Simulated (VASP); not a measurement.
# MoS2 (R3m) in VASP: notebook

Runs on MoS2. Level: PBE. Tasks: single point.

All numbers are computed with VASP 6.6.1; they aren't measurements. Logs are shortened: lines on timing, memory, paths and dates and some standing lists are left out, and cuts for length are marked.

### Step 1. The cell of the first run

The structure is trigonal, space group R3m (No. 160). The conventional cell has a = 3.163 Å, b = 3.163 Å, c = 18.370 Å, α = 90.00°, β = 90.00°, γ = 120.00°. Within 3.2 Å of Mo (site symmetry 3m) lie 6 S at 2.36 Å and 6 Mo at 3.16 Å. Within 3.2 Å of S (site symmetry 3m) lie 3 Mo at 2.36 Å and 7 S at 3.00 to 3.16 Å. S (site symmetry 3m) has 3 Mo at 2.36 Å and 7 S at 3.00 to 3.16 Å within 3.2 Å.

### Step 2. Single point, PBE

INCAR

```
SYSTEM = MoS2
  PREC = Accurate
  ENCUT = 520
  EDIFF = 1E-7
  ISMEAR = -1
  SIGMA = 0.03
  LREAL = .False.
  LASPH = .True.
  NELM = 100
  ALGO = Normal
  ISIF = 2
  LWAVE = .False.
  LCHARG = .False.
  GGA = PE
  NBANDS = 20
```

KPOINTS

```
Automatic mesh
0
Gamma
  6 6 6
  0 0 0
```

POSCAR

```
MoS2
1.0
    1.5814998900      0.9130793900      6.1233282100
   -1.5814998900      0.9130793900      6.1233282100
    0.0000000000     -1.8261587800      6.1233282100
Mo S
1 2
Direct
    0.0000000000      0.0000000000      0.0000000000
    0.7484000000      0.7484000000      0.7484000000
    0.5849000000      0.5849000000      0.5849000000
```

Potentials or basis: VASP PAW PBE potentials, release 64 (Mo_sv, S).

The run is started by

```bash
$ cat potpaw_PBE.64/Mo_sv/POTCAR potpaw_PBE.64/S/POTCAR > POTCAR
$ mpirun -np 1 vasp_std > vasp.out
```

OUTCAR:

```text
SYSTEM = MoS2
   PREC = Accurate
   ENCUT = 520
   EDIFF = 1E-7
   ISMEAR = -1
   LREAL = .False.
   LASPH = .True.
   NELM = 100
   ISIF = 2
   GGA = PE

 ion  position               nearest neighbor table
   1  0.000  0.000  0.000-   2 2.36   2 2.36   2 2.36   3 2.36   3 2.36   3 2.36
   2  0.748  0.748  0.748-   1 2.36   1 2.36   1 2.36
   3  0.585  0.585  0.585-   1 2.36   1 2.36   1 2.36

  LATTYP: Found a trigonal (rhomboedric) cell.
 ALAT       =     6.3898360106
 COS(alpha) =     0.8774851015

  Lattice vectors:

 A1 = (   1.5814998900,   0.9130793900,   6.1233282100)
 A2 = (  -1.5814998900,   0.9130793900,   6.1233282100)
 A3 = (   0.0000000000,  -1.8261587800,   6.1233282100)

Analysis of symmetry for initial positions (statically):
=====================================================================
 Subroutine PRICEL returns:
 Original cell was already a primitive cell.

 Routine SETGRP: Setting up the symmetry group for a
 trigonal (rhombohedral) supercell.

 Subroutine GETGRP returns: Found  6 space group operations
 (whereof  6 operations were pure point group operations)
 out of a pool of 12 trial point group operations.

The static configuration has the point symmetry C_3v.

Analysis of symmetry for dynamics (positions and initial velocities):
=====================================================================
 Subroutine PRICEL returns:
 Original cell was already a primitive cell.

 Routine SETGRP: Setting up the symmetry group for a
 trigonal (rhombohedral) supercell.

 Subroutine GETGRP returns: Found  6 space group operations
 (whereof  6 operations were pure point group operations)
 out of a pool of 12 trial point group operations.

The dynamic configuration has the point symmetry C_3v.

 Subroutine INISYM returns: Found  6 space group operations
 (whereof  6 operations are pure point group operations),
 and found     1 'primitive' translations

----------------------------------------------------------------------------------------

                                     Primitive cell

  volume of cell :      53.0538

  direct lattice vectors                    reciprocal lattice vectors
     1.581499890  0.913079390  6.123328210     0.316155571  0.182532503  0.054436627
    -1.581499890  0.913079390  6.123328210    -0.316155571  0.182532503  0.054436627
     0.000000000 -1.826158780  6.123328210     0.000000000 -0.365065006  0.054436627

  length of vectors
     6.389836011  6.389836011  6.389836012     0.369101349  0.369101349  0.369101348

  position of ions in fractional coordinates (direct lattice)
     0.000000000  0.000000000  0.000000000
     0.748400000  0.748400000  0.748400000
     0.584900000  0.584900000  0.584900000

  ion indices of the primitive-cell ions
   primitive index   ion index
                 1           1
                 2           2
                 3           3

----------------------------------------------------------------------------------------

 KPOINTS: Automatic mesh

Automatic generation of k-mesh.
 Grid dimensions read from file:
 generate k-points for:    6    6    6

 Generating k-lattice:

  Cartesian coordinates                     Fractional coordinates (reciprocal lattice)
     0.052692595  0.030422084  0.009072771     0.166666667 -0.000000000  0.000000000
    -0.052692595  0.030422084  0.009072771    -0.000000000  0.166666667  0.000000000
     0.000000000 -0.060844168  0.009072771     0.000000000  0.000000000  0.166666667

  Length of vectors
     0.061516892  0.061516892  0.061516891

  Shift w.r.t. Gamma in fractional coordinates (k-lattice)
     0.000000000  0.000000000  0.000000000

 Subroutine IBZKPT returns following result:
 ===========================================

 Found     32 irreducible k-points:

 Following reciprocal coordinates:
            Coordinates               Weight
  0.000000  0.000000  0.000000      1.000000
  0.166667  0.000000  0.000000      6.000000
  0.333333 -0.000000  0.000000      6.000000
  0.500000 -0.000000  0.000000      3.000000
  0.166667  0.166667  0.000000      6.000000
  0.333333  0.166667  0.000000     12.000000
[... 16 lines left out ...]
  0.500000  0.500000  0.166667      6.000000
 -0.333333  0.500000  0.166667     12.000000
 [... further k-points ...]
   k-points           NKPTS =     32   k-points in BZ     NKDIM =     32   number of bands    NBANDS=     20
   number of dos      NEDOS =    301   number of ions     NIONS =      3
   total plane-waves  NPLWV = 110592
   dimension x,y,z NGX =    48 NGY =   48 NGZ =   48
   dimension x,y,z NGXF=    96 NGYF=   96 NGZF=   96
   ions per type =               1   2
   NGX,Y,Z   is equivalent  to a cutoff of  12.49, 12.49, 12.49 a.u.
   NGXF,Y,Z  is equivalent  to a cutoff of  24.98, 24.98, 24.98 a.u.
 SYSTEM =  MoS2
   PREC   = accura    normal or accurate (medium, high low for compatibility)
   ISTART =      0    job   : 0-new  1-cont  2-samecut
   ICHARG =      2    charge: 1-file 2-atom 10-const
   ISPIN  =      1    spin polarized calculation?
   LNONCOLLINEAR =      F non collinear calculations
   LSORBIT =      F    spin-orbit coupling
   LASPH  =      T    aspherical Exc in radial PAW
   ENCUT  =  520.0 eV  38.22 Ry    6.18 a.u.  11.88 11.88 11.88*2*pi/ulx,y,z
   NELM   =    100;   NELMIN=  2; NELMDL= -5     # of ELM steps
   EDIFF  = 0.1E-06   stopping-criterion for ELM
   LREAL  =      F    real-space projection
   EDIFFG = 0.1E-05   stopping-criterion for IOM
   NSW    =      0    number of steps for IOM
   IBRION =     -1    ionic relax: 0-MD 1-quasi-New 2-CG
   NFREE  =      0    steps in history (QN), initial steepest desc. (CG)
   ISIF   =      2    stress and relaxation
   ISYM   =      2    0-nonsym 1-usesym 2-fastsym
   POTIM  = 0.5000    time-step for ionic-motion
   TEBEG  =    0.0;   TEEND  =   0.0 temperature during run
   PSTRESS=    0.0 pullay stress
   NELECT =      26.0000    total number of electrons
   NUPDOWN=      -1.0000    fix difference up-down
   EMIN   =  10.00;   EMAX   =-10.00  energy-range for DOS
   EFERMI =   0.00;   METHOD = LEGACY
   ISMEAR =    -1;   SIGMA  =   0.03  broadening in eV -4-tet -1-fermi 0-gaus
   EFERMI_NEDOS =   21; number of points for ismear=-14 and -15
   IALGO  =     38    algorithm
   IMIX   =      4    mixing-type and parameters
     AMIX     =   0.40;   BMIX     =  1.00
     AMIX_MAG =   1.60;   BMIX_MAG =  1.00
  volume/ion in A,a.u.               =      17.68       119.34
  Fermi-wavevector in a.u.,A,eV,Ry     =   1.290705  2.439079 22.666222  1.665920
  Thomas-Fermi vector in A             =   2.422520
   LORBIT       =      0    0 simple, 1 ext, 2 COOP (PROOUT), +10 PAW based schemes
   GGA     = PE    functional components
   LHFCALC =     F    Hartree Fock is set to
   AEXX    =    0.0000 exact exchange contribution
   IVDW    =     0    specifies the selected vdW correction
   LEPSILON=     F    determine dielectric tensor
   LRPA    =     F    only Hartree local field effects (RPA)
 non-spin polarized calculation
  energy-cutoff  :      520.00
  volume of cell :       53.05
 maximum number of plane-waves:      1440
   NGX = 23   NGY = 23   NGZ = 23

 number of electron      26.0000001 magnetization

 Free energy of the ion-electron system (eV)
  ---------------------------------------------------
  ext. energy  EPLUGINS =         0.00000000
  ---------------------------------------------------
  free energy    TOTEN  =       -21.72209200 eV

  energy without entropy =      -21.72209163  energy(sigma->0) =      -21.72209182

 E-fermi :   8.1101     XC(G=0): -10.7967

 val. band max:        7.8152495178   @ k =   0.5000   0.5000   0.5000
 cond. band min:       8.4786701234   @ k =  -0.1667   0.5000   0.1667
 fundamental gap:      0.6634206056
 Fermi energy:         8.1101020960

 k-point     1 :       0.0000    0.0000    0.0000
  band No.  band energies     occupation
      1     -53.8751      2.00000
      2     -28.0533      2.00000
      3     -27.8356      2.00000
      4     -27.8356      2.00000
      5      -7.5425      2.00000
      6      -5.7068      2.00000
[... 12 lines left out ...]
     19      15.8705      0.00000
     20      16.0833      0.00000

 k-point     2 :       0.1667    0.0000    0.0000
  band No.  band energies     occupation
      1     -53.8646      2.00000
      2     -28.0321      2.00000
      3     -27.9417      2.00000
      4     -27.8596      2.00000
      5      -7.1222      2.00000
      6      -5.5974      2.00000
[... 12 lines left out ...]
     19      16.2326      0.00000
     20      16.8751      0.00000

 k-point     3 :       0.3333   -0.0000    0.0000
  band No.  band energies     occupation
      1     -53.8435      2.00000
      2     -28.1486      2.00000
      3     -27.9893      2.00000
      4     -27.9071      2.00000
      5      -6.1464      2.00000
      6      -5.3469      2.00000
[... 12 lines left out ...]
     19      15.0872      0.00000
     20      15.6478      0.00000

 k-point     4 :       0.5000   -0.0000    0.0000
  band No.  band energies     occupation
      1     -53.8329      2.00000
      2     -28.2496      2.00000
      3     -27.9677      2.00000
      4     -27.9306      2.00000
      5      -5.5414      2.00000
      6      -5.2057      2.00000
[... 12 lines left out ...]
     19      14.6135      0.00000
     20      15.2645      0.00000

 k-point     5 :       0.1667    0.1667    0.0000
  band No.  band energies     occupation
      1     -53.8646      2.00000
      2     -28.0321      2.00000
      3     -27.9417      2.00000
      4     -27.8596      2.00000
      5      -7.1070      2.00000
      6      -5.6248      2.00000
[... 12 lines left out ...]
     19      16.3106      0.00000
     20      16.7872      0.00000
[... 353 lines left out ...]
      6      -5.2548      2.00000
[... 12 lines left out ...]
     19      16.1061      0.00000
     20      16.4659      0.00000

 k-point    22 :      -0.1667    0.3333    0.1667
  band No.  band energies     occupation
      1     -53.8329      2.00000
      2     -28.1983      2.00000
      3     -27.9842      2.00000
      4     -27.9678      2.00000
      5      -5.5551      2.00000
      6      -5.1914      2.00000
[... 12 lines left out ...]
     19      15.8652      0.00000
     20      16.3878      0.00000

 k-point    23 :       0.5000    0.5000    0.1667
  band No.  band energies     occupation
      1     -53.8435      2.00000
      2     -28.1486      2.00000
      3     -27.9893      2.00000
      4     -27.9071      2.00000
      5      -6.0159      2.00000
      6      -5.5170      2.00000
[... 12 lines left out ...]
     19      15.3370      0.00000
     20      16.4420      0.00000

 k-point    24 :      -0.3333    0.5000    0.1667
  band No.  band energies     occupation
      1     -53.8329      2.00000
      2     -28.1983      2.00000
      3     -27.9842      2.00000
      4     -27.9678      2.00000
      5      -5.4718      2.00000
      6      -5.2855      2.00000
[... 12 lines left out ...]
     19      15.9075      0.00000
     20      16.2354      0.00000

 [... further k-points ...]

------------------------ aborting loop because EDIFF is reached ----------------------------------------

  FORCE on cell =-STRESS in cart. coord.  units (eV):
  Direction    XX          YY          ZZ          XY          YZ          ZX
  --------------------------------------------------------------------------------------
  -------------------------------------------------------------------------------------
  Total        2.2402602      2.2402602      4.5600100      0.0000000      0.0000000      0.0000000
  in kB       67.6538560     67.6538564    137.7082264      0.0000000      0.0000000      0.0000000
  external PRESSURE =      91.0053129 kB  Pullay stress =       0.0000000 kB

 VOLUME and BASIS-vectors are now :
 -----------------------------------------------------------------------------
  energy-cutoff  :      520.00
  volume of cell :       53.05
      direct lattice vectors                 reciprocal lattice vectors
     1.581499890  0.913079390  6.123328210     0.316155571  0.182532503  0.054436627
    -1.581499890  0.913079390  6.123328210    -0.316155571  0.182532503  0.054436627
     0.000000000 -1.826158780  6.123328210     0.000000000 -0.365065006  0.054436627

 POSITION                                       TOTAL-FORCE (eV/Angst)
 -----------------------------------------------------------------------------------
      0.00000      0.00000      0.00000         0.000000     -0.000000     -0.002512
      0.00000      0.00000     13.74810         0.000000      0.000000      1.281066
      0.00000      0.00000     10.74460         0.000000      0.000000     -1.278554
 -----------------------------------------------------------------------------------
    total drift:                                0.000000     -0.000000     -0.000007

  FREE ENERGIE OF THE ION-ELECTRON SYSTEM (eV)
  ---------------------------------------------------
  free  energy   TOTEN  =       -21.7220920029 eV

  energy  without entropy=      -21.7220916301  energy(sigma->0) =      -21.72209182
```

It took 65 s on 1 thread of Intel Xeon Platinum 8488C (Sapphire Rapids), shared host; peak memory 0.31 GiB.

What came out:

| Property | Result |
| --- | --- |
| Free energy | -21.7221 eV |
| Pressure | 9.1 GPa |
| Largest force | 1.281 eV/Å |
| Band gap on the k mesh | 0.66 eV (least direct gap 1.63 eV) |

Forces in eV/Å, atoms in the order of the input:
```
Mo   0.000  0.000 -0.003
S    0.000  0.000  1.281
S    0.000  0.000 -1.279
```

Caveat: the stress differs along the axes, from 7 to 14 GPa; forces of over 1 eV/Å act on the atoms, so gaps and moduli don't describe the material at rest. A k mesh can miss the band edges.

(Part 1 of 2 ends here.)
